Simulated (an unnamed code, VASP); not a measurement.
ZrC4 in VASP and in the unnamed code

INCAR

```
  PREC = Accurate
  ENCUT = 600
  EDIFF = 1E-6
  ISMEAR = 0
  SIGMA = 0.1
  LREAL = F
  LASPH = T
  NELM = 60
  ALGO = Normal
  ISIF = 3
  LWAVE = F
  LCHARG = F
  GGA = PE
  IBRION = 2
  NSW = 100
  EDIFFG = -0.01
```

The input KPOINTS:

```
Automatic mesh
0
Gamma
  14 14 14
```

POSCAR

```
ZrC4
1.0
   -2.6824966116      2.6824966116      1.7235470120
    2.6824966116     -2.6824966116      1.7235470120
    2.6824966116      2.6824966116     -1.7235470120
Zr C
1 4
Direct
    0.0000000000      0.0000000000      0.0000000000
    0.5765136990      0.1101975452      0.6867112442
    0.8898024548      0.5765136990      0.4663161538
    0.4234863010      0.8898024548      0.3132887558
    0.1101975452      0.4234863010      0.5336838462
```

Input for the unnamed code:

```yaml
crystal:
  lattice:
    - [-2.6824966116, 2.6824966116, 1.723547012]
    - [2.6824966116, -2.6824966116, 1.723547012]
    - [2.6824966116, 2.6824966116, -1.723547012]
  atoms:
    - { symbol: Zr, position: [0.0, 0.0, 0.0] }
    - { symbol: C, position: [0.576513699, 0.1101975452, 0.6867112442] }
    - { symbol: C, position: [0.8898024548, 0.576513699, 0.4663161538] }
    - { symbol: C, position: [0.423486301, 0.8898024548, 0.3132887558] }
    - { symbol: C, position: [0.1101975452, 0.423486301, 0.5336838462] }
basis:
  ecutwfc: 420
kpoints:
  mp_grid: { grid: [14, 14, 14] }
hamiltonian:
  xc: pbe
scf:
  occupations: { method: gaussian, width: 0.1 }
output:
  forces: true
  stress: true
  eigenvalues: true
relax:
  adjacent_minimum: "off"
  f_tol: 0.01
  max_steps: 80
  cell: { stress_tol: 0.05 }
```

Change from the starting cell: species swapped into the HoAu4 type (I4/m, No. 87).

Alike in both runs: task relaxation of cell and atoms; functional PBE; k mesh 14 × 14 × 14; occupations gaussian, width 0.1 eV; no spin polarisation.

|  | VASP | unnamed code |
| --- | --- | --- |
| version | VASP 6.6.1 | unnamed code |
| potentials or method | VASP PAW PBE potentials, release 64 (Zr_sv, C) | scalar-relativistic, plane waves, PAW |
| plane-wave cutoff (eV) | 600 | 420 |
| valence electrons in the cell | 28 | 28 |

|  | VASP | unnamed code | unnamed code less VASP |
| --- | --- | --- | --- |
| gap on the k mesh at the Fermi level, each at its own relaxed structure (eV) | none | none | - |
| relaxed volume (Å³/atom) | 9.79 | 9.80 | +0.014 |
| relaxed length of the cell vector where the two differ most in proportion (Å) | 4.166 | 4.168 | +0.0020 |

A gap of «none» marks a metal or a gap that the smearing closes.

Cost of the runs:

- unnamed code: 162 s of wall time on 1 thread of an Intel Xeon Platinum 8488C (Sapphire Rapids), started by `dft run input.yaml --threads 1 --pin off --max-ram 2048MiB --backend cpu --events-out ev --progress --plain --runs-dir out`.

Each run was timed once on a host shared with other jobs, which can slow it. The unnamed code's time covers its whole relaxation, of 9 steps. The unnamed code was a development build.
